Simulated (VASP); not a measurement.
Runs of VASP 6.6.1 on Ir. The structure is that of space group Fm-3m (No. 225), or close to it. The cells are those of the table. 

```csv
task,cell,gap on the mesh (eV),pressure (GPa)
relaxation of cell and atoms,"relaxed to 4 GPa from a = 2.709 Å, angles 60.0°, 1 atom",none,4.0
single point,"a = 2.723 Å, angles 60.0°, 1 atom",none,6.5
relaxation of cell and atoms,"relaxed to 2 GPa from a = 2.709 Å, angles 60.0°, 1 atom",none,2.0
relaxation of cell and atoms,"relaxed from a = 2.709 Å, angles 60.0°, 1 atom",none,-0.1
single point,"a = 2.728 Å, angles 60.0°, 1 atom",none,(a)
relaxation of cell and atoms,"relaxed to 6 GPa from a = 2.709 Å, angles 60.0°, 1 atom",none,6.0
single point,"a = 2.718 Å, angles 60.0°, 1 atom",none,8.6
```

Alike in all rows: level PBE; potentials or basis VASP PAW PBE potentials, release 64 (Ir); no spin polarisation; k mesh 14 × 14 × 14; cutoff (eV) 500; smearing fermi-dirac 0.1 eV.

Question: Estimate the missing entries.

Answer: (a) 4.5.

Caveats: spin-orbit coupling is left out, which moves the levels of the heavy elements; the cell is relaxed towards a set pressure, so the run minimises the enthalpy, not the energy (at least some runs); the cell stands under pressure (at least some runs).

A k mesh can miss the band edges, and the runs leave out spin-orbit coupling on Ir.

A gap of «none» marks levels without a gap at the run's occupations.

Wall time of the runs: PBE single point (3 runs), 7.8 to 10 s each; PBE cell relaxation (4 runs), 20 to 33 s each. They ran on one MPI rank of Intel Xeon 8481C. Launch command: `mpirun -np 1 vasp_std > vasp.out`. This isn't a like-for-like benchmark. The hosts were shared with other jobs, which can slow a run.
